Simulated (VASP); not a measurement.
# SnPtSe2S2 (an interface model) in VASP: single point with PBE+D3(BJ)

Aim: the single point of SnPtSe2S2 (an interface model) with PBE+D3(BJ).

Program: VASP 6.6.1. These are calculated values, not measurements. Logs are shortened: lines on timing, memory, paths and dates and some standing lists are left out, and cuts for length are marked.

### Step 1. The cell of the first run

The cell holds layers of an interface, 6 atoms: a = 3.686 Å, b = 3.686 Å, c = 23.780 Å, α = 90.00°, β = 90.00°, γ = 120.00°.

### Step 2. Single point, PBE+D3(BJ)

Contents of INCAR:

```
SYSTEM = SnPtSe2S2
PREC     = Accurate       ! precision mode
ENCUT    = 400            ! plane-wave cutoff, eV
EDIFF    = 1E-6           ! SCF threshold, eV
ISMEAR   = 0              ! smearing method
SIGMA    = 0.04           ! smearing width, eV
LREAL    = .False.        ! projectors in reciprocal space
LASPH    = .True.         ! aspherical terms in the spheres
NELM     = 120            ! most SCF steps
ALGO     = Normal         ! electronic algorithm
ISIF     = 2              ! what is computed and relaxed
LWAVE    = .False.        ! write WAVECAR
LCHARG   = .False.        ! write CHGCAR
LDIPOL   = .True.       
IDIPOL   = 3            
DIPOL    = 0.5 0.5 0.504
GGA      = PE             ! functional
IVDW     = 12             ! dispersion correction
NBANDS   = 33             ! bands
GGA_COMPAT= .False.      
NELMDL   = -8
```

Contents of KPOINTS:

```
Automatic mesh
0
Gamma
  12 12 1
  0 0 0
```

Contents of POSCAR:

```
SnPtSe2S2
1.0
    3.6856641042      0.0000000000      0.0000000000
   -1.8428320521      3.1918787440      0.0000000000
    0.0000000000      0.0000000000     23.7800000000
S Sn Se Pt
2 1 2 1
Direct
    0.3333333333      0.6666666667      0.3230212571
    0.6666666667      0.3333333333      0.4473379203
    0.0000000000      0.0000000000      0.3850119055
    0.0000000000      0.0000000000      0.5660373095
    0.3333333333      0.6666666667      0.6781496452
    0.6666666667      0.3333333333      0.6218885561
```

Potentials or basis: VASP PAW PBE potentials, release 64 (S, Sn_d, Se, Pt).

Run with:

```console
cat potpaw_PBE.64/S/POTCAR potpaw_PBE.64/Sn_d/POTCAR potpaw_PBE.64/Se/POTCAR potpaw_PBE.64/Pt/POTCAR > POTCAR
mpirun -np 1 vasp_std > vasp.out
```

OUTCAR:

```text
SYSTEM = SnPtSe2S2
   PREC = Accurate
   ENCUT = 400
   EDIFF = 1E-6
   ISMEAR = 0
   LREAL = .False.
   LASPH = .True.
   NELM = 120
   ISIF = 2
   GGA = PE
   IVDW = 12
   NELMDL = -8
 IVDW          = 12

 ion  position               nearest neighbor table
   1  0.333  0.667  0.323-   3 2.59   3 2.59   3 2.59
   2  0.667  0.333  0.447-   3 2.59   3 2.59   3 2.59
   3  0.000  0.000  0.385-   1 2.59   1 2.59   1 2.59   2 2.59   2 2.59   2 2.59
   4  0.000  0.000  0.566-   6 2.51   6 2.51   6 2.51
   5  0.333  0.667  0.678-   6 2.51   6 2.51   6 2.51
   6  0.667  0.333  0.622-   4 2.51   4 2.51   4 2.51   5 2.51   5 2.51   5 2.51

  LATTYP: Found a hexagonal cell.
 ALAT       =     3.6856641042
 C/A-ratio  =     6.4520258297

  Lattice vectors:

 A1 = (   3.6856641042,   0.0000000000,   0.0000000000)
 A2 = (  -1.8428320521,   3.1918787440,   0.0000000000)
 A3 = (   0.0000000000,   0.0000000000,  23.7800000000)

Analysis of symmetry for initial positions (statically):
=====================================================================
 Subroutine PRICEL returns:
 Original cell was already a primitive cell.

 Routine SETGRP: Setting up the symmetry group for a
 hexagonal supercell.

 Subroutine GETGRP returns: Found  6 space group operations
 (whereof  6 operations were pure point group operations)
 out of a pool of 24 trial point group operations.

The static configuration has the point symmetry C_3v.

Analysis of symmetry for dynamics (positions and initial velocities):
=====================================================================
 Subroutine PRICEL returns:
 Original cell was already a primitive cell.

 Routine SETGRP: Setting up the symmetry group for a
 hexagonal supercell.

 Subroutine GETGRP returns: Found  6 space group operations
 (whereof  6 operations were pure point group operations)
 out of a pool of 24 trial point group operations.

The dynamic configuration has the point symmetry C_3v.

 Subroutine INISYM returns: Found  6 space group operations
 (whereof  6 operations are pure point group operations),
 and found     1 'primitive' translations

----------------------------------------------------------------------------------------

                                     Primitive cell

  volume of cell :     279.7525

  direct lattice vectors                    reciprocal lattice vectors
     3.685664104  0.000000000  0.000000000     0.271321524  0.156647555  0.000000000
    -1.842832052  3.191878744  0.000000000     0.000000000  0.313295109  0.000000000
     0.000000000  0.000000000 23.780000000     0.000000000  0.000000000  0.042052145

  length of vectors
     3.685664104  3.685664104 23.780000000     0.313295109  0.313295109  0.042052145

  position of ions in fractional coordinates (direct lattice)
     0.333333333  0.666666667  0.323021257
     0.666666667  0.333333333  0.447337920
     0.000000000  0.000000000  0.385011906
     0.000000000  0.000000000  0.566037309
     0.333333333  0.666666667  0.678149645
     0.666666667  0.333333333  0.621888556

  ion indices of the primitive-cell ions
   primitive index   ion index
                 1           1
                 2           2
                 3           3
                 4           4
                 5           5
                 6           6

----------------------------------------------------------------------------------------

 KPOINTS: Automatic mesh

Automatic generation of k-mesh.
 Grid dimensions read from file:
 generate k-points for:   12   12    1

 Generating k-lattice:

  Cartesian coordinates                     Fractional coordinates (reciprocal lattice)
     0.022610127  0.013053963  0.000000000     0.083333333  0.000000000  0.000000000
     0.000000000  0.026107926  0.000000000     0.000000000  0.083333333  0.000000000
     0.000000000  0.000000000  0.042052145     0.000000000  0.000000000  1.000000000

  Length of vectors
     0.026107926  0.026107926  0.042052145

  Shift w.r.t. Gamma in fractional coordinates (k-lattice)
     0.000000000  0.000000000  0.000000000

 Subroutine IBZKPT returns following result:
 ===========================================

 Found     19 irreducible k-points:

 Following reciprocal coordinates:
            Coordinates               Weight
  0.000000  0.000000  0.000000      1.000000
  0.083333  0.000000  0.000000      6.000000
  0.166667  0.000000  0.000000      6.000000
  0.250000  0.000000  0.000000      6.000000
  0.333333  0.000000  0.000000      6.000000
  0.416667  0.000000  0.000000      6.000000
[... 11 lines left out ...]
  0.333333  0.250000  0.000000     12.000000
  0.333333  0.333333  0.000000      2.000000
   k-points           NKPTS =     19   k-points in BZ     NKDIM =     19   number of bands    NBANDS=     33
   number of dos      NEDOS =    301   number of ions     NIONS =      6
   total plane-waves  NPLWV =  92160
   dimension x,y,z NGX =    24 NGY =   24 NGZ =  160
   dimension x,y,z NGXF=    48 NGYF=   48 NGZF=  320
   ions per type =               2   1   2   1
   NGX,Y,Z   is equivalent  to a cutoff of  10.83, 10.83, 11.19 a.u.
   NGXF,Y,Z  is equivalent  to a cutoff of  21.65, 21.65, 22.37 a.u.
 SYSTEM =  SnPtSe2S2
   PREC   = accura    normal or accurate (medium, high low for compatibility)
   ISTART =      0    job   : 0-new  1-cont  2-samecut
   ICHARG =      2    charge: 1-file 2-atom 10-const
   ISPIN  =      1    spin polarized calculation?
   LNONCOLLINEAR =      F non collinear calculations
   LSORBIT =      F    spin-orbit coupling
   LASPH  =      T    aspherical Exc in radial PAW
   ENCUT  =  400.0 eV  29.40 Ry    5.42 a.u.   6.01  6.01 38.78*2*pi/ulx,y,z
   NELM   =    120;   NELMIN=  2; NELMDL= -8     # of ELM steps
   EDIFF  = 0.1E-05   stopping-criterion for ELM
   LREAL  =      F    real-space projection
   EDIFFG = 0.1E-04   stopping-criterion for IOM
   NSW    =      0    number of steps for IOM
   IBRION =     -1    ionic relax: 0-MD 1-quasi-New 2-CG
   NFREE  =      0    steps in history (QN), initial steepest desc. (CG)
   ISIF   =      2    stress and relaxation
   ISYM   =      2    0-nonsym 1-usesym 2-fastsym
   POTIM  = 0.5000    time-step for ionic-motion
   TEBEG  =    0.0;   TEEND  =   0.0 temperature during run
   PSTRESS=    0.0 pullay stress
   NELECT =      48.0000    total number of electrons
   NUPDOWN=      -1.0000    fix difference up-down
   EMIN   =  10.00;   EMAX   =-10.00  energy-range for DOS
   EFERMI =   0.00;   METHOD = LEGACY
   ISMEAR =     0;   SIGMA  =   0.04  broadening in eV -4-tet -1-fermi 0-gaus
   EFERMI_NEDOS =   21; number of points for ismear=-14 and -15
   IALGO  =     38    algorithm
   IMIX   =      4    mixing-type and parameters
     AMIX     =   0.40;   BMIX     =  1.00
     AMIX_MAG =   1.60;   BMIX_MAG =  1.00
  volume/ion in A,a.u.               =      46.63       314.64
  Fermi-wavevector in a.u.,A,eV,Ry     =   0.909698  1.719080 11.259508  0.827550
  Thomas-Fermi vector in A             =   2.033773
   LORBIT       =      0    0 simple, 1 ext, 2 COOP (PROOUT), +10 PAW based schemes
   GGA     = PE    functional components
   LHFCALC =     F    Hartree Fock is set to
   AEXX    =    0.0000 exact exchange contribution
   IVDW    =    12    specifies the selected vdW correction
   LEPSILON=     F    determine dielectric tensor
   LRPA    =     F    only Hartree local field effects (RPA)
 non-spin polarized calculation
 Gauss-broadening in eV      SIGMA  =   0.04
  energy-cutoff  :      400.00
  volume of cell :      279.75
 maximum number of plane-waves:      5142
   NGX = 13   NGY = 13   NGZ = 77

 dipolmoment           0.000000      0.000000      0.002497 electrons x Angstroem

 number of electron      48.0000017 magnetization

 dipolmoment           0.000000      0.000000     -0.006342 electrons x Angstroem

 Free energy of the ion-electron system (eV)
  ---------------------------------------------------
  ext. energy  EPLUGINS =         0.00000000
  ---------------------------------------------------
  free energy    TOTEN  =       -27.43225440 eV

  energy without entropy =      -27.43225440  energy(sigma->0) =      -27.43225440

 E-fermi :  -0.2316     XC(G=0):  -5.2256

 val. band max:       -0.4704571071   @ k =   0.0833   0.0833   0.0000
 cond. band min:      -0.0017276371   @ k =   0.5000   0.0000   0.0000
 fundamental gap:      0.4687294699
 Fermi energy:        -0.2315688664

 k-point     1 :       0.0000    0.0000    0.0000
  band No.  band energies     occupation
      1     -22.3215      2.00000
      2     -22.3215      2.00000
      3     -22.2851      2.00000
      4     -22.2602      2.00000
      5     -22.2602      2.00000
      6     -14.9557      2.00000
[... 25 lines left out ...]
     32       4.7817      0.00000
     33       4.9750      0.00000

 k-point     2 :       0.0833    0.0000    0.0000
  band No.  band energies     occupation
      1     -22.3254      2.00000
      2     -22.3177      2.00000
      3     -22.2823      2.00000
      4     -22.2628      2.00000
      5     -22.2599      2.00000
      6     -14.8808      2.00000
[... 25 lines left out ...]
     32       4.9049      0.00000
     33       5.4340      0.00000
[... 574 lines left out ...]
     32       6.3741      0.00000
     33       7.1829      0.00000

 k-point    19 :       0.3333    0.3333    0.0000
  band No.  band energies     occupation
      1     -22.3426      2.00000
      2     -22.3423      2.00000
      3     -22.2585      2.00000
      4     -22.2584      2.00000
      5     -22.2389      2.00000
      6     -13.0042      2.00000
[... 25 lines left out ...]
     32       6.9604      0.00000
     33       7.3089      0.00000

------------------------ aborting loop because EDIFF is reached ----------------------------------------

 vacuum level on the upper side and lower side of the slab       (xc-potential included)        -0.391        -0.280

 Edisp (eV)   -1.93612

 E8    (eV) :    -0.8412

  FORCE on cell =-STRESS in cart. coord.  units (eV):
  Direction    XX          YY          ZZ          XY          YZ          ZX
  --------------------------------------------------------------------------------------
  -------------------------------------------------------------------------------------
  Total       0.14755     0.14755    -0.07281     0.00000     0.00000     0.00000
  in kB       0.84503     0.84503    -0.41700     0.00000     0.00000     0.00000
  external pressure =        0.42 kB  Pullay stress =        0.00 kB

 VOLUME and BASIS-vectors are now :
 -----------------------------------------------------------------------------
  energy-cutoff  :      400.00
  volume of cell :      279.75
      direct lattice vectors                 reciprocal lattice vectors
     3.685664104  0.000000000  0.000000000     0.271321524  0.156647555  0.000000000
    -1.842832052  3.191878744  0.000000000     0.000000000  0.313295109  0.000000000
     0.000000000  0.000000000 23.780000000     0.000000000  0.000000000  0.042052145

 POSITION                                       TOTAL-FORCE (eV/Angst)
 -----------------------------------------------------------------------------------
     -0.00000      2.12792      7.68145         0.000000      0.000000      0.004478
      1.84283      1.06396     10.63770         0.000000      0.000000     -0.006376
      0.00000      0.00000      9.15558        -0.000000     -0.000000      0.001751
      0.00000      0.00000     13.46037        -0.000000      0.000000     -0.001709
     -0.00000      2.12792     16.12640         0.000000      0.000000      0.000331
      1.84283      1.06396     14.78851         0.000000     -0.000000      0.001524
 -----------------------------------------------------------------------------------
    total drift:                                0.000000      0.000000      0.001392

  FREE ENERGIE OF THE ION-ELECTRON SYSTEM (eV)
  ---------------------------------------------------
  free  energy   TOTEN  =       -29.3683757500 eV

  energy  without entropy=      -29.3683757500  energy(sigma->0) =      -29.36837575

 vacuum level on the upper side and lower side of the slab         4.775         4.888
```

Wall time 2.7 min (1 thread of Intel Xeon 8481C, shared host); peak memory 0.37 GiB.

Results:

```
Free energy                : -29.3684 eV
Largest force              : 0.006 eV/Å
Band gap on the k mesh     : 0.47 eV (least direct gap 1.54 eV)
Dispersion energy per atom : -0.323 eV
```

Forces on the atoms (eV/Å):
```
S    0.000  0.000  0.004
S    0.000  0.000 -0.006
Sn   0.000  0.000  0.002
Se   0.000  0.000 -0.002
Se   0.000  0.000  0.000
Pt   0.000  0.000  0.002
```

Caveat: spin-orbit coupling is left out, which moves the levels of the heavy elements.
